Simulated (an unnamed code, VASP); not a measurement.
# Zr6GeRu in VASP and in the unnamed code

```
Zr Ge Ru
1.0
     0.00000    4.33448    4.33448
     4.33448    0.00000    4.33448
     4.33448    4.33448    0.00000
Zr Ge Ru
6 1 1
Direct
  0.50000 0.00000 0.00000
  0.00000 0.50000 0.50000
  0.00000 0.50000 0.00000
  0.50000 0.00000 0.50000
  0.00000 0.00000 0.50000
  0.50000 0.50000 0.00000
  0.00000 0.00000 0.00000
  0.50000 0.50000 0.50000
```

Change from the starting cell: species swapped into the MnCuPt6 type (Fm-3m, No. 225).

Alike in both runs: functional PBE; k mesh 6 × 6 × 6; occupations gaussian, width 0.1 eV; no spin polarisation.

The unnamed code relaxed the structure, and its values are those at the end. VASP's run is a single point on that final structure, the one shown.

|  | VASP | unnamed code |
| --- | --- | --- |
| version | VASP 6.6.1 | unnamed code |
| potentials or method | VASP PAW PBE potentials, release 64 (Zr_sv, Ge_d, Ru_pv) | scalar-relativistic, plane waves, PAW |
| plane-wave cutoff (eV) | 620 | 420 |
| valence electrons in the cell | 100 | 102 |

|  | VASP | unnamed code | unnamed code less VASP |
| --- | --- | --- | --- |
| gap on the k mesh at the Fermi level (eV) | none | none | - |
| pressure (GPa) | 0.0 | 0.0 | -0.05 |

A gap of «none» marks a metal or a gap that the smearing closes. VASP's potentials hold 100 valence electrons a cell and the unnamed code's 102, so a difference there can come from the potentials and not from the codes.

Run times:

- unnamed code: 47 s of wall time on 1 thread of an Intel Xeon at 2.7 GHz, started by `dft run input.yaml --threads 1 --pin off --max-ram 2560MiB --backend cpu --events-out ev --progress --plain --runs-dir out`.

Each run was timed once on a shared host, so it is rough. The unnamed code's time covers its whole relaxation, of 4 steps. The unnamed code was a development build.
